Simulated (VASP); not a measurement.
# SrHgN (P-6m2) in VASP: single point with PBE

Aim: the single point of SrHgN with PBE.

All numbers are computed with VASP 6.6.1; they aren't measurements. Logs are shortened: lines on timing, memory, paths and dates and some standing lists are left out, and cuts for length are marked.

## Step 1: The cell of the first run

The structure is hexagonal, space group P-6m2 (No. 187). The conventional cell has a = 4.190 Å, b = 4.190 Å, c = 4.202 Å, α = 90.00°, β = 90.00°, γ = 120.00°. Sr (site symmetry -6m2) has 6 Hg at 3.20 Å and 6 N at 3.20 Å and 8 Sr at 4.19 to 4.20 Å within 4.3 Å. Hg (site symmetry -6m2) has 3 N at 2.42 Å and 6 Sr at 3.20 Å within 3.3 Å. N (site symmetry -6m2) has 3 Hg at 2.42 Å and 6 Sr at 3.20 Å within 3.3 Å.

## Step 2: Single point, PBE

File INCAR:

```
SYSTEM = SrHgN
PREC = Accurate ; ENCUT = 600
EDIFF = 1E-6 ; ISMEAR = 0
SIGMA = 0.1 ; LREAL = .False.
LASPH = .True. ; NELM = 120
ALGO = Normal ; ISIF = 2
LWAVE = .False. ; LCHARG = .True.
GGA = PE ; LELF = .True.
LVHAR = .True. ; NBANDS = 20
GGA_COMPAT = .False.
```

File KPOINTS:

```
regular mesh
0
Gamma
  12 12 12
  0 0 0
```

File POSCAR:

```
SrHgN
1.0
    4.1901389245      0.0000000000      0.0000000000
   -2.0950694623      3.6287667540      0.0000000000
    0.0000000000      0.0000000000      4.2019203609
Sr Hg N
1 1 1
Direct
    0.0000000000      0.0000000000      0.0000000000
    0.3333333333      0.6666666667      0.5000000000
    0.6666666667      0.3333333333      0.5000000000
```

Potentials or basis: VASP PAW PBE potentials, release 64 (Sr_sv, Hg, N).

Run with:

```bash
$ cat potpaw_PBE.64/Sr_sv/POTCAR potpaw_PBE.64/Hg/POTCAR potpaw_PBE.64/N/POTCAR > POTCAR
$ mpirun -np 1 vasp_std > vasp.out
```

OUTCAR:

```text
SYSTEM = SrHgN
   PREC = Accurate
   ENCUT = 600
   EDIFF = 1E-6
   ISMEAR = 0
   LREAL = .False.
   LASPH = .True.
   NELM = 120
   ISIF = 2
   GGA = PE

 ion  position               nearest neighbor table
   1  0.000  0.000  0.000-   2 3.20   3 3.20   2 3.20   3 3.20   3 3.20   3 3.20   2 3.20   2 3.20
                             3 3.20   3 3.20   2 3.20   2 3.20
   2  0.333  0.667  0.500-   3 2.42   3 2.42   3 2.42   1 3.20   1 3.20   1 3.20   1 3.20   1 3.20
                             1 3.20
   3  0.667  0.333  0.500-   2 2.42   2 2.42   2 2.42   1 3.20   1 3.20   1 3.20   1 3.20   1 3.20
                             1 3.20

  LATTYP: Found a hexagonal cell.
 ALAT       =     4.1901389245
 C/A-ratio  =     1.0028117054

  Lattice vectors:

 A1 = (   4.1901389245,   0.0000000000,   0.0000000000)
 A2 = (  -2.0950694623,   3.6287667540,   0.0000000000)
 A3 = (   0.0000000000,   0.0000000000,   4.2019203609)

Analysis of symmetry for initial positions (statically):
=====================================================================
 Subroutine PRICEL returns:
 Original cell was already a primitive cell.

 Routine SETGRP: Setting up the symmetry group for a
 hexagonal supercell.

 Subroutine GETGRP returns: Found 12 space group operations
 (whereof 12 operations were pure point group operations)
 out of a pool of 24 trial point group operations.

The static configuration has the point symmetry D_3h.

Analysis of symmetry for dynamics (positions and initial velocities):
=====================================================================
 Subroutine PRICEL returns:
 Original cell was already a primitive cell.

 Routine SETGRP: Setting up the symmetry group for a
 hexagonal supercell.

 Subroutine GETGRP returns: Found 12 space group operations
 (whereof 12 operations were pure point group operations)
 out of a pool of 24 trial point group operations.

The dynamic configuration has the point symmetry D_3h.

 Subroutine INISYM returns: Found 12 space group operations
 (whereof 12 operations are pure point group operations),
 and found     1 'primitive' translations

----------------------------------------------------------------------------------------

                                     Primitive cell

  volume of cell :      63.8904

  direct lattice vectors                    reciprocal lattice vectors
     4.190138925  0.000000000  0.000000000     0.238655572  0.137787858  0.000000000
    -2.095069462  3.628766754  0.000000000     0.000000000  0.275575717  0.000000000
     0.000000000  0.000000000  4.201920361     0.000000000  0.000000000  0.237986424

  length of vectors
     4.190138925  4.190138925  4.201920361     0.275575717  0.275575717  0.237986424

  position of ions in fractional coordinates (direct lattice)
     0.000000000  0.000000000  0.000000000
     0.333333333  0.666666667  0.500000000
     0.666666667  0.333333333  0.500000000

  ion indices of the primitive-cell ions
   primitive index   ion index
                 1           1
                 2           2
                 3           3

----------------------------------------------------------------------------------------

 KPOINTS: regular mesh

Automatic generation of k-mesh.
 Grid dimensions read from file:
 generate k-points for:   12   12   12

 Generating k-lattice:

  Cartesian coordinates                     Fractional coordinates (reciprocal lattice)
     0.019887964  0.011482322  0.000000000     0.083333333 -0.000000000  0.000000000
     0.000000000  0.022964643  0.000000000     0.000000000  0.083333333  0.000000000
     0.000000000  0.000000000  0.019832202     0.000000000  0.000000000  0.083333333

  Length of vectors
     0.022964643  0.022964643  0.019832202

  Shift w.r.t. Gamma in fractional coordinates (k-lattice)
     0.000000000  0.000000000  0.000000000

 Subroutine IBZKPT returns following result:
 ===========================================

 Found    133 irreducible k-points:

 Following reciprocal coordinates:
            Coordinates               Weight
  0.000000  0.000000  0.000000      1.000000
  0.083333  0.000000  0.000000      6.000000
  0.166667  0.000000  0.000000      6.000000
  0.250000  0.000000  0.000000      6.000000
  0.333333  0.000000  0.000000      6.000000
  0.416667  0.000000  0.000000      6.000000
[... 16 lines left out ...]
  0.250000  0.000000  0.083333     12.000000
  0.333333  0.000000  0.083333     12.000000
 [... further k-points ...]
   k-points           NKPTS =    133   k-points in BZ     NKDIM =    133   number of bands    NBANDS=     20
   number of dos      NEDOS =    301   number of ions     NIONS =      3
   total plane-waves  NPLWV =  46656
   dimension x,y,z NGX =    36 NGY =   36 NGZ =   36
   dimension x,y,z NGXF=    72 NGYF=   72 NGZF=   72
   ions per type =               1   1   1
   NGX,Y,Z   is equivalent  to a cutoff of  14.28, 14.28, 14.24 a.u.
   NGXF,Y,Z  is equivalent  to a cutoff of  28.57, 28.57, 28.49 a.u.
 SYSTEM =  SrHgN
   PREC   = accura    normal or accurate (medium, high low for compatibility)
   ISTART =      0    job   : 0-new  1-cont  2-samecut
   ICHARG =      2    charge: 1-file 2-atom 10-const
   ISPIN  =      1    spin polarized calculation?
   LNONCOLLINEAR =      F non collinear calculations
   LSORBIT =      F    spin-orbit coupling
   LASPH  =      T    aspherical Exc in radial PAW
   ENCUT  =  600.0 eV  44.10 Ry    6.64 a.u.   8.37  8.37  8.39*2*pi/ulx,y,z
   NELM   =    120;   NELMIN=  2; NELMDL= -5     # of ELM steps
   EDIFF  = 0.1E-05   stopping-criterion for ELM
   LREAL  =      F    real-space projection
   EDIFFG = 0.1E-04   stopping-criterion for IOM
   NSW    =      0    number of steps for IOM
   IBRION =     -1    ionic relax: 0-MD 1-quasi-New 2-CG
   NFREE  =      0    steps in history (QN), initial steepest desc. (CG)
   ISIF   =      2    stress and relaxation
   ISYM   =      2    0-nonsym 1-usesym 2-fastsym
   POTIM  = 0.5000    time-step for ionic-motion
   TEBEG  =    0.0;   TEEND  =   0.0 temperature during run
   PSTRESS=    0.0 pullay stress
   NELECT =      27.0000    total number of electrons
   NUPDOWN=      -1.0000    fix difference up-down
   EMIN   =  10.00;   EMAX   =-10.00  energy-range for DOS
   EFERMI =   0.00;   METHOD = LEGACY
   ISMEAR =     0;   SIGMA  =   0.10  broadening in eV -4-tet -1-fermi 0-gaus
   EFERMI_NEDOS =   21; number of points for ismear=-14 and -15
   IALGO  =     38    algorithm
   IMIX   =      4    mixing-type and parameters
     AMIX     =   0.40;   BMIX     =  1.00
     AMIX_MAG =   1.60;   BMIX_MAG =  1.00
  volume/ion in A,a.u.               =      21.30       143.72
  Fermi-wavevector in a.u.,A,eV,Ry     =   1.228526  2.321577 20.534946  1.509276
  Thomas-Fermi vector in A             =   2.363448
   LORBIT       =      0    0 simple, 1 ext, 2 COOP (PROOUT), +10 PAW based schemes
   GGA     = PE    functional components
   LHFCALC =     F    Hartree Fock is set to
   AEXX    =    0.0000 exact exchange contribution
   IVDW    =     0    specifies the selected vdW correction
   LEPSILON=     F    determine dielectric tensor
   LRPA    =     F    only Hartree local field effects (RPA)
 non-spin polarized calculation
 Gauss-broadening in eV      SIGMA  =   0.10
  energy-cutoff  :      600.00
  volume of cell :       63.89
 maximum number of plane-waves:      2164
 NGX is ok and might be reduce to    36

 number of electron      27.0000001 magnetization

 Free energy of the ion-electron system (eV)
  ---------------------------------------------------
  ext. energy  EPLUGINS =         0.00000000
  ---------------------------------------------------
  free energy    TOTEN  =        -9.22298836 eV

  energy without entropy =       -9.20942487  energy(sigma->0) =       -9.21620662

 E-fermi :   3.4748     XC(G=0): -10.0076

 val. band max:        3.4572494026   @ k =   0.3333   0.0000   0.2500
 cond. band min:       3.4772170813   @ k =   0.2500   0.0833   0.5000
 fundamental gap:      0.0199676787
 Fermi energy:         3.4748220270

 k-point     1 :       0.0000    0.0000    0.0000
  band No.  band energies     occupation
      1     -32.3180      2.00000
      2     -14.3392      2.00000
      3     -14.2652      2.00000
      4     -14.2652      2.00000
      5     -10.1979      2.00000
      6      -4.3213      2.00000
[... 12 lines left out ...]
     19       8.4608      0.00000
     20       9.2783      0.00000

 k-point     2 :       0.0833    0.0000    0.0000
  band No.  band energies     occupation
      1     -32.3170      2.00000
      2     -14.3380      2.00000
      3     -14.2838      2.00000
      4     -14.2683      2.00000
      5     -10.1645      2.00000
      6      -4.3337      2.00000
[... 12 lines left out ...]
     19       8.4583      0.00000
     20       9.4789      0.00000

 k-point     3 :       0.1667    0.0000    0.0000
  band No.  band energies     occupation
      1     -32.3144      2.00000
      2     -14.3349      2.00000
      3     -14.3334      2.00000
      4     -14.2767      2.00000
      5     -10.0746      2.00000
      6      -4.3502      2.00000
[... 12 lines left out ...]
     19       8.4516      0.00000
     20       9.5464      0.00000

 k-point     4 :       0.2500    0.0000    0.0000
  band No.  band energies     occupation
      1     -32.3109      2.00000
      2     -14.3985      2.00000
      3     -14.3306      2.00000
      4     -14.2881      2.00000
      5      -9.9557      2.00000
      6      -4.3329      2.00000
[... 429 lines left out ...]
 k-point    23 :       0.2500    0.0000    0.0833
  band No.  band energies     occupation
      1     -32.3104      2.00000
      2     -14.3977      2.00000
      3     -14.3422      2.00000
      4     -14.2875      2.00000
      5      -9.9478      2.00000
      6      -4.3253      2.00000
[... 12 lines left out ...]
     19       8.4858      0.00000
     20       9.4613      0.00000

 k-point    24 :       0.3333    0.0000    0.0833
  band No.  band energies     occupation
      1     -32.3069      2.00000
      2     -14.4578      2.00000
      3     -14.3374      2.00000
      4     -14.2990      2.00000
      5      -9.8396      2.00000
      6      -4.2573      2.00000
[... 12 lines left out ...]
     19       8.5316      0.00000
     20       9.4602      0.00000

 [... further k-points ...]

------------------------ aborting loop because EDIFF is reached ----------------------------------------

  FORCE on cell =-STRESS in cart. coord.  units (eV):
  Direction    XX          YY          ZZ          XY          YZ          ZX
  --------------------------------------------------------------------------------------
  -------------------------------------------------------------------------------------
  Total        0.1807308      0.1807308      0.0787482     -0.0000000      0.0000000     -0.0000000
  in kB        4.5321840      4.5321840      1.9747668     -0.0000000      0.0000000     -0.0000000
  external PRESSURE =       3.6797116 kB  Pullay stress =       0.0000000 kB

 VOLUME and BASIS-vectors are now :
 -----------------------------------------------------------------------------
  energy-cutoff  :      600.00
  volume of cell :       63.89
      direct lattice vectors                 reciprocal lattice vectors
     4.190138925  0.000000000  0.000000000     0.238655572  0.137787858  0.000000000
    -2.095069462  3.628766754  0.000000000     0.000000000  0.275575717  0.000000000
     0.000000000  0.000000000  4.201920361     0.000000000  0.000000000  0.237986424

 POSITION                                       TOTAL-FORCE (eV/Angst)
 -----------------------------------------------------------------------------------
      0.00000      0.00000      0.00000        -0.000000      0.000000      0.000000
     -0.00000      2.41918      2.10096         0.000000      0.000000      0.000000
      2.09507      1.20959      2.10096        -0.000000     -0.000000      0.000000
 -----------------------------------------------------------------------------------
    total drift:                                0.000000     -0.000000     -0.000000

  FREE ENERGIE OF THE ION-ELECTRON SYSTEM (eV)
  ---------------------------------------------------
  free  energy   TOTEN  =        -9.2229883615 eV

  energy  without entropy=       -9.2094248706  energy(sigma->0) =       -9.21620662
```

Run time: 2.5 min. Hardware: 1 thread of AMD EPYC 7R43 (Zen 3), shared host; peak memory 0.35 GiB.

What came out:

- Free energy: -9.2230 eV
- Pressure: 0.4 GPa
- Band gap on the k mesh: zero (an odd number of electrons rules out a gap without spin polarisation)

Stress tensor (GPa, compression positive):
```
0.45 0.00 0.00
0.00 0.45 0.00
0.00 0.00 0.20
```

Levels at points of the mesh, in eV from the Fermi level:
```
           k point  band 10  band 11  band 12  band 13  band 14  band 15  band 16  band 17  band 18  band 19
(0.00, 0.00, 0.00)    -7.39    -3.66    -1.76    -1.26    -1.26     1.48     3.25     3.25     4.99     4.99
(0.50, 0.00, 0.00)    -7.09    -5.96    -2.31    -1.49     0.03     2.19     2.76     3.05     4.95     5.16
(0.00, 0.00, 0.50)    -7.11    -3.91    -2.16    -0.94    -0.94     1.13     3.24     3.24     3.54     3.54
(0.50, 0.00, 0.50)    -6.91    -5.42    -2.71    -1.96    -0.49     0.65     4.68     4.77     5.02     5.75
```

Caveat: spin-orbit coupling is left out, which moves the levels of the heavy elements.
